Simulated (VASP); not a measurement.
# Li2As5 (P6/mmm) in VASP: a series of runs

Runs on Li2As5. Level: PBE. Tasks: single point, relaxation of cell and atoms.

Everything below comes from runs of VASP 6.6.1. Logs are shortened: lines on timing, memory, paths and dates and some standing lists are left out, and cuts for length are marked.

## (1) The cell of the first run

Symmetry: P6/mmm, No. 191, hexagonal system. Conventional cell: a = 5.960 Å, b = 5.960 Å, c = 5.093 Å, α = 90.00°, β = 90.00°, γ = 120.00°. Within 2.3 Å of Li (site symmetry 6mm) lie 1 Li at 1.73 Å. As (site symmetry -6m2) has 3 As at 1.72 Å within 2.3 Å. Within 2.3 Å of As (site symmetry mmm) lie 2 As at 1.72 Å.

The cell was generated, and may not be a known phase.

## (2) Single point, PBE

INCAR

```
PREC = Accurate
ENCUT = 520
EDIFF = 1E-7
ISMEAR = 0
SIGMA = 0.1
LREAL = F
LASPH = T
NELM = 80
ALGO = Normal
ISIF = 2
LWAVE = F
LCHARG = T
GGA = PE
LELF = T
LVHAR = T
NBANDS = 24
```

KPOINTS

```
regular mesh
0
Gamma
  3 3 4
```

POSCAR

```
Li2As5
1.0
    5.9597864300      0.0000000000      0.0000000000
   -2.9798932100      5.1613264500      0.0000000000
    0.0000000000      0.0000000000      5.0925423500
Li As
2 5
Direct
    0.0000000000      0.0000000000      0.6699625000
    0.0000000000      0.0000000000      0.3300375000
    0.3333333300      0.6666666700      0.5000000000
    0.6666666700      0.3333333300      0.5000000000
    0.5000000000      0.0000000000      0.5000000000
    0.0000000000      0.5000000000      0.5000000000
    0.5000000000      0.5000000000      0.5000000000
```

Potentials or basis: VASP PAW PBE potentials, release 64 (Li_sv, As).

On the command line:

```sh
cat potpaw_PBE.64/Li_sv/POTCAR potpaw_PBE.64/As/POTCAR > POTCAR
mpirun -np 1 vasp_std > vasp.out
```

OUTCAR:

```text
PREC = Accurate
   ENCUT = 520
   EDIFF = 1E-7
   ISMEAR = 0
   LREAL = F
   LASPH = T
   NELM = 80
   ISIF = 2
   GGA = PE

 ion  position               nearest neighbor table
   1  0.000  0.000  0.670-   2 1.73
   2  0.000  0.000  0.330-   1 1.73
   3  0.333  0.667  0.500-   5 1.72   6 1.72   7 1.72
   4  0.667  0.333  0.500-   5 1.72   6 1.72   7 1.72
   5  0.500  0.000  0.500-   3 1.72   4 1.72
   6  0.000  0.500  0.500-   3 1.72   4 1.72
   7  0.500  0.500  0.500-   3 1.72   4 1.72

  LATTYP: Found a hexagonal cell.
 ALAT       =     5.9597864300
 C/A-ratio  =     0.8544840339

  Lattice vectors:

 A1 = (   5.9597864300,   0.0000000000,   0.0000000000)
 A2 = (  -2.9798932100,   5.1613264500,   0.0000000000)
 A3 = (   0.0000000000,   0.0000000000,   5.0925423500)

Analysis of symmetry for initial positions (statically):
=====================================================================
 Subroutine PRICEL returns:
 Original cell was already a primitive cell.

 Routine SETGRP: Setting up the symmetry group for a
 hexagonal supercell.

 Subroutine GETGRP returns: Found 24 space group operations
 (whereof 24 operations were pure point group operations)
 out of a pool of 24 trial point group operations.

The static configuration has the point symmetry D_6h.

Analysis of symmetry for dynamics (positions and initial velocities):
=====================================================================
 Subroutine PRICEL returns:
 Original cell was already a primitive cell.

 Routine SETGRP: Setting up the symmetry group for a
 hexagonal supercell.

 Subroutine GETGRP returns: Found 24 space group operations
 (whereof 24 operations were pure point group operations)
 out of a pool of 24 trial point group operations.

The dynamic configuration has the point symmetry D_6h.

 Subroutine INISYM returns: Found 24 space group operations
 (whereof 24 operations are pure point group operations),
 and found     1 'primitive' translations

----------------------------------------------------------------------------------------

                                     Primitive cell

  volume of cell :     156.6487

  direct lattice vectors                    reciprocal lattice vectors
     5.959786430  0.000000000  0.000000000     0.167791248  0.096874322  0.000000000
    -2.979893210  5.161326450  0.000000000     0.000000000  0.193748644  0.000000000
     0.000000000  0.000000000  5.092542350     0.000000000  0.000000000  0.196365574

  length of vectors
     5.959786430  5.959786428  5.092542350     0.193748644  0.193748644  0.196365574

  position of ions in fractional coordinates (direct lattice)
     0.000000000  0.000000000  0.669962500
     0.000000000  0.000000000  0.330037500
     0.333333330  0.666666670  0.500000000
     0.666666670  0.333333330  0.500000000
     0.500000000  0.000000000  0.500000000
     0.000000000  0.500000000  0.500000000
     0.500000000  0.500000000  0.500000000

  ion indices of the primitive-cell ions
   primitive index   ion index
                 1           1
                 2           2
                 3           3
                 4           4
                 5           5
                 6           6
                 7           7

----------------------------------------------------------------------------------------

 KPOINTS: regular mesh

Automatic generation of k-mesh.
 Grid dimensions read from file:
 generate k-points for:    3    3    4

 Generating k-lattice:

  Cartesian coordinates                     Fractional coordinates (reciprocal lattice)
     0.055930416  0.032291441  0.000000000     0.333333333  0.000000000  0.000000000
     0.000000000  0.064582881  0.000000000     0.000000000  0.333333333  0.000000000
     0.000000000  0.000000000  0.049091393     0.000000000  0.000000000  0.250000000

  Length of vectors
     0.064582881  0.064582881  0.049091393

  Shift w.r.t. Gamma in fractional coordinates (k-lattice)
     0.000000000  0.000000000  0.000000000

 Subroutine IBZKPT returns following result:
 ===========================================

 Found      9 irreducible k-points:

 Following reciprocal coordinates:
            Coordinates               Weight
  0.000000  0.000000  0.000000      1.000000
  0.333333 -0.000000  0.000000      6.000000
  0.333333  0.333333  0.000000      2.000000
  0.000000  0.000000  0.250000      2.000000
  0.333333 -0.000000  0.250000     12.000000
  0.333333  0.333333  0.250000      4.000000
  0.000000  0.000000  0.500000      1.000000
  0.333333 -0.000000  0.500000      6.000000
  0.333333  0.333333  0.500000      2.000000
   k-points           NKPTS =      9   k-points in BZ     NKDIM =      9   number of bands    NBANDS=     24
   number of dos      NEDOS =    301   number of ions     NIONS =      7
   total plane-waves  NPLWV =  92160
   dimension x,y,z NGX =    48 NGY =   48 NGZ =   40
   dimension x,y,z NGXF=    96 NGYF=   96 NGZF=   80
[... 30 lines left out ...]
   IALGO  =     38    algorithm
   IMIX   =      4    mixing-type and parameters
     AMIX     =   0.40;   BMIX     =  1.00
     AMIX_MAG =   1.60;   BMIX_MAG =  1.00
  volume/ion in A,a.u.               =      22.38       151.02
  Fermi-wavevector in a.u.,A,eV,Ry     =   0.954011  1.802819 12.383153  0.910136
  Thomas-Fermi vector in A             =   2.082718
   LORBIT       =      0    0 simple, 1 ext, 2 COOP (PROOUT), +10 PAW based schemes
   GGA     = PE    functional components
   LHFCALC =     F    Hartree Fock is set to
   AEXX    =    0.0000 exact exchange contribution
   IVDW    =     0    specifies the selected vdW correction
   LEPSILON=     F    determine dielectric tensor
   LRPA    =     F    only Hartree local field effects (RPA)
 non-spin polarized calculation
 Gauss-broadening in eV      SIGMA  =   0.10
  energy-cutoff  :      520.00
  volume of cell :      156.65
 maximum number of plane-waves:      4257
 NGX is ok and might be reduce to    48

 number of electron      31.0000007 magnetization

 Free energy of the ion-electron system (eV)
  ---------------------------------------------------
  ext. energy  EPLUGINS =         0.00000000
  ---------------------------------------------------
  free energy    TOTEN  =        16.14607706 eV

  energy without entropy =       16.14964188  energy(sigma->0) =       16.14785947

 E-fermi :   4.5413     XC(G=0):  -8.0147

 val. band max:        4.2405708752   @ k =   0.0000   0.0000   0.0000
 cond. band min:       4.5445889668   @ k =   0.0000   0.0000   0.2500
 fundamental gap:      0.3040180916
 Fermi energy:         4.5413372420

 k-point     1 :       0.0000    0.0000    0.0000
  band No.  band energies     occupation
      1     -44.4755      2.00000
      2     -44.0273      2.00000
      3     -15.8583      2.00000
      4     -13.1713      2.00000
      5     -10.3221      2.00000
      6     -10.3221      2.00000
[... 16 lines left out ...]
     23       8.0644      0.00000
     24       8.8376      0.00000

 k-point     2 :       0.3333   -0.0000    0.0000
  band No.  band energies     occupation
      1     -44.4756      2.00000
      2     -44.0273      2.00000
      3     -15.5088      2.00000
      4     -14.1424      2.00000
      5     -10.4512      2.00000
      6      -9.0346      2.00000
[... 16 lines left out ...]
     23       7.9653      0.00000
     24       8.9379      0.00000

 k-point     3 :       0.3333    0.3333    0.0000
  band No.  band energies     occupation
      1     -44.4756      2.00000
      2     -44.0273      2.00000
      3     -14.9324      2.00000
      4     -14.9324      2.00000
      5     -10.5819      2.00000
      6      -7.5020      2.00000
[... 16 lines left out ...]
     23       8.2468      0.00000
     24      10.7621      0.00000
[... 109 lines left out ...]
 k-point     8 :       0.3333   -0.0000    0.5000
  band No.  band energies     occupation
      1     -44.4747      2.00000
      2     -44.0282      2.00000
      3     -15.4977      2.00000
      4     -14.1330      2.00000
      5     -10.4381      2.00000
      6      -9.0227      2.00000
[... 16 lines left out ...]
     23       8.3287      0.00000
     24       9.2996      0.00000

 k-point     9 :       0.3333    0.3333    0.5000
  band No.  band energies     occupation
      1     -44.4747      2.00000
      2     -44.0282      2.00000
      3     -14.9220      2.00000
      4     -14.9220      2.00000
      5     -10.5681      2.00000
      6      -7.4912      2.00000
[... 16 lines left out ...]
     23      10.2527      0.00000
     24      10.2528      0.00000

------------------------ aborting loop because EDIFF is reached ----------------------------------------

  FORCE on cell =-STRESS in cart. coord.  units (eV):
  Direction    XX          YY          ZZ          XY          YZ          ZX
  --------------------------------------------------------------------------------------
  -------------------------------------------------------------------------------------
  Total      156.8768153    156.8768153      4.5352231      0.0000002     -0.0000000      0.0000000
  in kB     1604.5108991   1604.5108995     46.3855341      0.0000016     -0.0000000      0.0000000
  external PRESSURE =    1085.1357776 kB  Pullay stress =       0.0000000 kB

 VOLUME and BASIS-vectors are now :
 -----------------------------------------------------------------------------
  energy-cutoff  :      520.00
  volume of cell :      156.65
      direct lattice vectors                 reciprocal lattice vectors
     5.959786430  0.000000000  0.000000000     0.167791248  0.096874322  0.000000000
    -2.979893210  5.161326450  0.000000000     0.000000000  0.193748644  0.000000000
     0.000000000  0.000000000  5.092542350     0.000000000  0.000000000  0.196365574

 POSITION                                       TOTAL-FORCE (eV/Angst)
 -----------------------------------------------------------------------------------
      0.00000      0.00000      3.41181         0.000000     -0.000000      2.582885
      0.00000      0.00000      1.68073         0.000000      0.000000     -2.582885
     -0.00000      3.44088      2.54627         0.000000      0.000000      0.000000
      2.97989      1.72044      2.54627        -0.000000     -0.000000      0.000000
      2.97989      0.00000      2.54627         0.000000     -0.000000      0.000000
     -1.48995      2.58066      2.54627         0.000000     -0.000000      0.000000
      1.48995      2.58066      2.54627         0.000000     -0.000000      0.000000
 -----------------------------------------------------------------------------------
    total drift:                               -0.000000     -0.000000     -0.000000

  FREE ENERGIE OF THE ION-ELECTRON SYSTEM (eV)
  ---------------------------------------------------
  free  energy   TOTEN  =        16.1460770615 eV

  energy  without entropy=       16.1496418803  energy(sigma->0) =       16.14785947
```

It took 53 s on 1 thread of Intel Xeon Platinum 8259CL at 2.50GHz (Skylake/Cascade Lake), shared host; peak memory 0.28 GiB.

What came out:

* Free energy: 16.1461 eV
* Largest force: 2.583 eV/Å
* Band gap on the k mesh: zero (an odd number of electrons rules out a gap without spin polarisation)

Forces on the atoms (eV/Å):
```
Li   0.000  0.000  2.583
Li   0.000  0.000 -2.583
As   0.000  0.000  0.000
As   0.000  0.000  0.000
As   0.000  0.000  0.000
As   0.000  0.000  0.000
As   0.000  0.000  0.000
```

Levels at points of the mesh, in eV from the Fermi level:
| k point | band 11 | band 12 | band 13 | band 14 | band 15 | band 16 | band 17 | band 18 | band 19 | band 20 |
| --- | --- | --- | --- | --- | --- | --- | --- | --- | --- | --- |
| (0.00, 0.00, 0.00) | -3.35 | -3.35 | -2.80 | -2.80 | -2.68 | -0.30 | 0.18 | 2.72 | 2.72 | 2.97 |
| (0.00, 0.00, 0.50) | -3.28 | -3.28 | -3.13 | -3.13 | -2.31 | 0.18 | 0.20 | 1.77 | 1.77 | 2.79 |

Caveat: the k points lie up to 0.41 Å⁻¹ apart, too coarse for converged energies and pressures of a metal; the cutoff is under 1.25 times the usual one of these potentials, so pressure, stress and relaxed cells hold a basis-set (Pulay) error; atoms lie so close that the PAW spheres overlap strongly, which falsifies energies and pressures; an odd number of electrons without spin polarisation forces a metal; a magnetic or distorted state may lie lower.

## (3) Single point, PBE

This run uses another cell than the first one, of 50.47 Å³/atom.

INCAR

```
PREC     = Accurate       # precision mode
ENCUT    = 520            # plane-wave cutoff, eV
EDIFF    = 1E-6           # SCF threshold, eV
ISMEAR   = 0              # smearing method
SIGMA    = 0.1            # smearing width, eV
LREAL    = F              # projectors in reciprocal space
LASPH    = T              # aspherical terms in the spheres
NELM     = 100            # most SCF steps
ALGO     = Normal         # electronic algorithm
ISIF     = 2              # what is computed and relaxed
LWAVE    = F              # write WAVECAR
LCHARG   = T              # write CHGCAR
GGA      = PE             # functional
LELF     = T              # ELF
LVHAR    = T            
NBANDS   = 24             # bands
```

KPOINTS

```
Automatic mesh
0
Gamma
  3 3 4
```

POSCAR

```
Li2As5
1.0
    8.2527689950     -0.0000000040      0.0000000000
   -4.1263844940      7.1471076032      0.0000000000
    0.0000000000      0.0000000000      5.9897570036
Li As
2 5
Direct
    0.0000000000      0.0000000000      0.7320459248
    0.0000000000      0.0000000000      0.2679540752
    0.3333333333      0.6666666667      0.5000000000
    0.6666666667      0.3333333333      0.5000000000
    0.5000000000      0.0000000000      0.5000000000
    0.0000000000      0.5000000000      0.5000000000
    0.5000000000      0.5000000000      0.5000000000
```

Potentials or basis: VASP PAW PBE potentials, release 64 (Li_sv, As).

On the command line:

```sh
cat potpaw_PBE.64/Li_sv/POTCAR potpaw_PBE.64/As/POTCAR > POTCAR
mpirun -np 1 vasp_std > vasp.out
```

It took 1.9 min on 1 thread of Intel Xeon Platinum 8259CL at 2.50GHz (Skylake/Cascade Lake), shared host; peak memory 0.47 GiB.

It converged, with:

```
Free energy            : -21.1242 eV
Largest force          : 0.005 eV/Å
Band gap on the k mesh : zero (an odd number of electrons rules out a gap without spin polarisation)
```

Forces in eV/Å, atoms in the order of the input:
```
Li   0.000  0.000  0.005
Li   0.000  0.000 -0.005
As   0.000  0.000  0.000
As   0.000  0.000  0.000
As   0.000  0.000  0.000
As   0.000  0.000  0.000
As   0.000  0.000  0.000
```

Levels at points of the mesh, in eV from the Fermi level:
| k point | band 13 | band 14 | band 15 | band 16 | band 17 | band 18 | band 19 | band 20 |
| --- | --- | --- | --- | --- | --- | --- | --- | --- |
| (0.00, 0.00, 0.00) | -0.97 | -0.42 | -0.29 | -0.29 | 0.40 | 1.06 | 1.06 | 1.39 |
| (0.00, 0.00, 0.50) | -0.91 | -0.47 | -0.47 | 0.21 | 0.40 | 0.41 | 1.07 | 1.07 |

Caveat: the cutoff is under 1.25 times the usual one of these potentials, so pressure, stress and relaxed cells hold a basis-set (Pulay) error; an odd number of electrons without spin polarisation forces a metal; a magnetic or distorted state may lie lower.

## (4) Relaxation of cell and atoms, PBE

INCAR

```
SYSTEM = Li2As5
ALGO = Normal ; EDIFF = 1E-7
EDIFFG = -0.04 ; ENCUT = 600
GGA = PE ; IBRION = 2
ISIF = 3 ; ISMEAR = 0
LASPH = .TRUE. ; LCHARG = .FALSE.
LREAL = .FALSE. ; LWAVE = .FALSE.
NELM = 80 ; NSW = 90
PREC = Accurate ; SIGMA = 0.1
```

KPOINTS

```
k-points
0
G
  3 3 4
  0 0 0
```

POSCAR

```
Li2As5
1.0
    5.9597864300      0.0000000000      0.0000000000
   -2.9798932100      5.1613264500      0.0000000000
    0.0000000000      0.0000000000      5.0925423500
Li As
2 5
Direct
    0.0000000000      0.0000000000      0.6699625000
    0.0000000000      0.0000000000      0.3300375000
    0.3333333300      0.6666666700      0.5000000000
    0.6666666700      0.3333333300      0.5000000000
    0.5000000000      0.0000000000      0.5000000000
    0.0000000000      0.5000000000      0.5000000000
    0.5000000000      0.5000000000      0.5000000000
```

On the command line:

```sh
cat potpaw_PBE.64/Li_sv/POTCAR potpaw_PBE.64/As/POTCAR > POTCAR
mpirun -np 1 vasp_std > vasp.out
```

It took 18 min on 1 thread of Intel Xeon Platinum 8259CL at 2.50GHz (Skylake/Cascade Lake), shared host; peak memory 0.32 GiB.

It converged, with:

- Free energy: -20.7269 eV
- Relaxed volume: 52.23 Å³/atom
- Relaxed cell: a = 8.176 Å, b = 8.176 Å, c = 6.315 Å, α = 90.00°, β = 90.00°, γ = 120.00°
- Space group after relaxing (to 0.1 Å): P6/mmm (No. 191)
- Energy gained by relaxing: 5267.3 meV/atom
- Ionic steps: 25
- Pressure after relaxing: 0.0 GPa
- Largest force after relaxing: 0.036 eV/Å
- Band gap on the k mesh: zero (an odd number of electrons rules out a gap without spin polarisation)

Forces on the atoms (eV/Å):
```
Li   0.000  0.000 -0.036
Li   0.000  0.000  0.036
As   0.000  0.000  0.000
As   0.000  0.000  0.000
As   0.000  0.000  0.000
As   0.000  0.000  0.000
As   0.000  0.000  0.000
```

Step by step:
```tsv
step	energy change (eV)	largest force (eV/Å)	pressure (GPa)	volume (Å³)
1	0.0000	2.5816	108.51	156.65
2	-21.2169	2.2597	-3.00	699.64
3	-23.9022	2.3237	-3.48	613.88
4	-26.6047	2.3916	-4.02	541.49
5	-35.5776	2.5941	-1.44	319.04
6	-34.5666	2.4428	8.51	254.14
7	-35.8065	2.5592	0.06	301.50
8	-35.8259	2.5378	0.84	294.39
9	-35.8233	2.5479	0.47	297.60
10	-36.3853	1.3962	0.36	306.84
11	-36.7488	0.2525	0.21	320.16
12	-36.7882	0.0313	0.16	325.24
13	-36.7934	0.1652	0.14	328.12
14	-36.7932	0.1911	0.14	328.73
15	-36.8095	0.1677	0.22	331.40
16	-36.8359	0.1226	0.50	339.25
17	-36.8465	0.1129	0.33	343.45
18	-36.8598	0.0944	-0.14	356.22
19	-36.8630	0.0868	-0.13	358.55
20	-36.8685	0.0694	-0.10	365.50
21	-36.8693	0.0664	-0.08	368.69
22	-36.8693	0.0653	-0.08	369.43
23	-36.8702	0.0563	0.00	367.21
24	-36.8703	0.0532	0.03	366.47
25	-36.8710	0.0362	0.01	365.64
```

Final structure:
```
Li As
1.0
     8.17640    0.00000    0.00000
    -4.08820    7.08097    0.00000
     0.00000    0.00000    6.31545
Li As
2 5
Direct
  0.00000 0.00000 0.72725
  0.00000 0.00000 0.27275
  0.33333 0.66667 0.50000
  0.66667 0.33333 0.50000
  0.50000 0.00000 0.50000
  0.00000 0.50000 0.50000
  0.50000 0.50000 0.50000
```

Levels at points of the mesh, in eV from the Fermi level:
```
           k point  band 12  band 13  band 14  band 15  band 16  band 17  band 18  band 19
(0.00, 0.00, 0.00)    -1.05    -1.05    -0.40    -0.40    -0.27     0.40     1.08     1.08
(0.00, 0.00, 0.50)    -1.00    -1.00    -0.52    -0.52     0.22     0.38     0.41     1.09
```

Caveat: the k points lie up to 0.30 Å⁻¹ apart in the final cell, too coarse for converged energies and pressures of a metal; the cutoff is under 1.25 times the usual one of these potentials, so pressure, stress and relaxed cells hold a basis-set (Pulay) error; the volume moved by over 15 % at a fixed basis, so the end points are rough; an odd number of electrons without spin polarisation forces a metal; a magnetic or distorted state may lie lower.

## (5) Summary

```csv
task,cell,cutoff (eV),gap on the mesh (eV),largest force (eV/Å)
single point,"a = 5.960, b = 5.960, c = 5.093 Å, angles 90.0, 90.0, 120.0°, 7 atoms, atomic positions A",520,none,2.58
single point,"a = 8.253, b = 8.253, c = 5.990 Å, angles 90.0, 90.0, 120.0°, 7 atoms, atomic positions B",520,none,-
relaxation of cell and atoms,"relaxed from a = 5.960, b = 5.960, c = 5.093 Å, angles 90.0, 90.0, 120.0°, 7 atoms, atomic positions A",600,none,0.04
```

Alike in all rows: level PBE; potentials or basis VASP PAW PBE potentials, release 64 (Li_sv, As); no spin polarisation; k mesh 3 × 3 × 4; smearing gaussian 0.1 eV.

Caveats: some runs use coarse meshes; the cutoff is under 1.25 times the usual one of these potentials, so pressure, stress and relaxed cells hold a basis-set (Pulay) error; an odd number of electrons without spin polarisation forces a metal; a magnetic or distorted state may lie lower; atoms lie so close that the PAW spheres overlap strongly, which falsifies energies and pressures (at least some runs); the volume moved by over 15 % at a fixed basis, so the end points are rough (at least some runs).

Total energies depend on the potentials used, so only differences within one code and one set of settings carry meaning.

The gap in the log of VASP goes by the Fermi energy; the results here count the filled bands.